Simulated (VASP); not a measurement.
Wanted: the native input for a VASP 6.6.1 run.

```
Task                   : relaxation of shape and atoms at fixed volume
Functional             : PBE
Potentials or basis    : VASP PAW PBE potentials, release 64 (Se)
Cutoff                 : 600 eV
k mesh                 : 14 × 14 × 8
Occupations            : fermi-dirac, width 0.08 eV
Spin                   : no spin polarisation
Dipole correction      : no
Further INCAR settings : ALGO = Normal; EDIFF = 1e-06; IBRION = 2; EDIFFG = -0.005; NSW = 50; ISIF = 4
```

The structure of Se lies in POSCAR:

```
Se
1.0
    3.3444204113      0.0000000000      0.0000000000
   -1.6722102057      2.8963530372      0.0000000000
    0.0000000000      0.0000000000      3.5012430886
Se
2
Direct
    0.3333333333      0.6666666667      0.2500000000
    0.6666666667      0.3333333333      0.7500000000
```

This isn't the form of Se at room conditions, which is trigonal, of chains.

One way to write it, as run:

INCAR

```
SYSTEM = Se
PREC = Accurate
ENCUT = 600
EDIFF = 1E-6
ISMEAR = -1
SIGMA = 0.08
LREAL = .FALSE.
LASPH = .TRUE.
NELM = 100
ALGO = Normal
ISIF = 4
LWAVE = .FALSE.
LCHARG = .FALSE.
GGA = PE
IBRION = 2
NSW = 50
EDIFFG = -0.005
```

KPOINTS

```
regular mesh
0
G
  14 14 8
  0 0 0
```

Potentials or basis: VASP PAW PBE potentials, release 64 (Se).

The run is started by

```bash
$ cat potpaw_PBE.64/Se/POTCAR > POTCAR
$ mpirun -np 1 vasp_std > vasp.out
```

Results of the run:

The energy gained by relaxing is 80.8 meV/atom, the ionic steps are 4 and the pressure after relaxing is 26.8 GPa. The band gap on the k mesh is zero (bands 6 and 7 overlap by 3.84 eV).

Wall time 89 s on 1 thread of Intel(R) Xeon(R) Platinum 8488C (Sapphire Rapids), on a shared host, peak memory 0.18 GiB.
